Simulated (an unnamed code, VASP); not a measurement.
**One calculation of NaGa2F3, two programs**

Contents of INCAR:

```
ALGO = Normal ; EDIFF = 1E-6
ENCUT = 520 ; GGA = PE
ISIF = 2 ; ISMEAR = 0
LASPH = True ; LCHARG = False
LREAL = False ; LWAVE = False
NBANDS = 66 ; NELM = 100
PREC = Accurate ; SIGMA = 0.1
```

File KPOINTS:

```
k-points
0
Gamma
  4 4 4
```

File POSCAR:

```
NaGa2F3
1.0
   -2.9831453976      1.7223197983      3.4703311248
   -2.9831453976     -1.7223197983     -3.4703311248
    2.9831453976     -8.6115989916      3.4703311248
Na Ga F
2 4 6
Direct
    0.0000000000      0.0000000000      0.0000000000
    0.5000000000      1.0000000000      0.5000000000
    0.0554085207      0.2963943195      0.3518028402
    0.5554085207      0.2963943195      0.8518028402
    0.4445914792      0.7036056805      0.1481971597
    0.9445914792      0.7036056805      0.6481971598
    0.5000000000      0.0000000000      0.0000000000
    0.0000000000      0.0000000000      0.5000000000
    1.0000000000      0.5000000000      1.0000000000
    0.5000000000      0.5000000000      0.5000000000
    0.2500000000      1.0000000000      0.2500000000
    0.7500000000      1.0000000000      0.7500000000
```

Input for the unnamed code:

```yaml
crystal:
  lattice:
    - [-2.9831453976, 1.7223197983, 3.4703311248]
    - [-2.9831453976, -1.7223197983, -3.4703311248]
    - [2.9831453976, -8.6115989916, 3.4703311248]
  atoms:
    - { symbol: Na, position: [0.0, 0.0, 0.0] }
    - { symbol: Na, position: [0.5, 1.0, 0.5] }
    - { symbol: Ga, position: [0.0554085207, 0.2963943195, 0.3518028402] }
    - { symbol: Ga, position: [0.5554085207, 0.2963943195, 0.8518028402] }
    - { symbol: Ga, position: [0.4445914792, 0.7036056805, 0.1481971597] }
    - { symbol: Ga, position: [0.9445914792, 0.7036056805, 0.6481971598] }
    - { symbol: F, position: [0.5, 0.0, 0.0] }
    - { symbol: F, position: [0.0, 0.0, 0.5] }
    - { symbol: F, position: [1.0, 0.5, 1.0] }
    - { symbol: F, position: [0.5, 0.5, 0.5] }
    - { symbol: F, position: [0.25, 1.0, 0.25] }
    - { symbol: F, position: [0.75, 1.0, 0.75] }
basis:
  ecutwfc: 420
kpoints:
  mp_grid: { grid: [4, 4, 4] }
hamiltonian:
  xc: pbe
scf:
  occupations: { method: gaussian, width: 0.1 }
  lower_state_search: "off"
output:
  forces: true
  stress: true
  eigenvalues: true
```

Alike in both runs: task single point; functional PBE; k mesh 4 × 4 × 4; occupations gaussian, width 0.1 eV; no spin polarisation.

```csv
,VASP,unnamed code
version,VASP 6.6.1,unnamed code
potentials or method,"VASP PAW PBE potentials, release 64 (Na_pv, Ga_d, F)","scalar-relativistic, plane waves, PAW"
plane-wave cutoff (eV),520,420
valence electrons in the cell,108,112
```

The unnamed code gave:

```
gap on the k mesh at the Fermi level (eV) : 1.74
least direct gap on the mesh (eV)         : 2.10
pressure (GPa)                            : 0.0
rms of the force components (eV/Å)        : 0.000
```

Problem. Which values does VASP return?

Solution. gap on the k mesh at the Fermi level (eV): 1.73; least direct gap on the mesh (eV): 2.09; pressure (GPa): 0.0; rms of the force components (eV/Å): 0.018.

Atom by atom the forces differ by 0.018 eV/Å (rms over components). The functional is the same, so the differences come from potentials, cutoffs and numerics. VASP's potentials hold 108 valence electrons a cell and the unnamed code's 112, so a difference there can come from the potentials and not from the codes.

Run times:

- unnamed code: 14 s of wall time on 1 thread of an Intel Xeon at 2.8 GHz (Skylake/Cascade Lake), started by `dft run input.yaml --threads 1 --pin off --max-ram 2560MiB --backend cpu --events-out ev --progress --plain --runs-dir out`.

Each run was timed once on a host shared with other jobs, which can slow it. A time includes anything else that the run computed. The unnamed code was a development build.
